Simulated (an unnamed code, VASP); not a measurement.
## One calculation of ZnO, two programs

File INCAR:

```
ALGO     = Normal         # electronic algorithm
EDIFF    = 1E-7           # SCF threshold, eV
ENCUT    = 520            # plane-wave cutoff, eV
GGA      = PE             # functional
ISIF     = 2              # what is computed and relaxed
ISMEAR   = 0              # smearing method
IVDW     = 12             # dispersion correction
LASPH    = T              # aspherical terms in the spheres
LCHARG   = F              # write CHGCAR
LREAL    = F              # projectors in reciprocal space
LWAVE    = F              # write WAVECAR
NBANDS   = 26             # bands
NELM     = 60             # most SCF steps
PREC     = Accurate       # precision mode
SIGMA    = 0.05           # smearing width, eV
```

The input KPOINTS:

```
k-points
0
Gamma
  12 12 6
```

File POSCAR:

```
ZnO
1.0
    3.0736825960      0.0000000000      0.0000000000
   -1.5368412980      2.6618872113      0.0000000000
    0.0000000000      0.0000000000      6.9661302580
Zn O
2 2
Direct
    0.0000000000      0.0000000000      0.7500000000
    0.0000000000      0.0000000000      0.2500000000
    0.3333333333      0.6666666667      0.2500000000
    0.6666666667      0.3333333333      0.7500000000
```

Input for the unnamed code:

```yaml
crystal:
  lattice:
    - [3.073682596, 0.0, 0.0]
    - [-1.536841298, 2.6618872113, 0.0]
    - [0.0, 0.0, 6.966130258]
  atoms:
    - { symbol: Zn, position: [0.0, 0.0, 0.75] }
    - { symbol: Zn, position: [0.0, 0.0, 0.25] }
    - { symbol: O, position: [0.3333333333, 0.6666666667, 0.25] }
    - { symbol: O, position: [0.6666666667, 0.3333333333, 0.75] }
basis:
  ecutwfc: 420
kpoints:
  mp_grid: { grid: [12, 12, 6] }
hamiltonian:
  xc: pbe
  dispersion: d3bj
scf:
  occupations: { method: gaussian, width: 0.05 }
output:
  forces: true
  stress: true
  eigenvalues: true
```

Alike in both runs: task single point; functional PBE; dispersion D3(BJ); k mesh 12 × 12 × 6; occupations gaussian, width 0.05 eV; no spin polarisation.

|  | VASP | unnamed code |
| --- | --- | --- |
| version | VASP 6.6.1 | unnamed code |
| potentials or method | VASP PAW PBE potentials, release 64 (Zn, O) | scalar-relativistic, plane waves, PAW |
| plane-wave cutoff (eV) | 520 | 420 |
| valence electrons in the cell | 36 | 36 |

|  | VASP | unnamed code | unnamed code less VASP |
| --- | --- | --- | --- |
| gap on the k mesh at the Fermi level (eV) | 0.79 | 0.77 | -0.017 |
| least direct gap on the mesh (eV) | 0.79 | 0.77 | -0.017 |
| pressure (GPa) | 24.9 | 23.5 | -1.40 |
| traceless stress, the component that is largest in VASP (GPa) | -26.77 | -25.30 | +1.476 |

Run times:

|  | unnamed code | VASP |
| --- | --- | --- |
| wall time | 1.7 s | not given |
| run on | 1 thread | 1 core |
| processor | AMD EPYC 9R45 (Zen 5) | Intel Xeon 8259CL |
| launch command | `dft run input.yaml --threads 1 --pin off --max-ram 2560MiB --backend cpu --events-out ev --progress --plain --runs-dir out` | `mpirun -np 1 vasp_std > vasp.out` |

Each run was timed once on a host shared with other jobs, which can slow it. A run may also have computed things that aren't shown. The unnamed code was a development build.
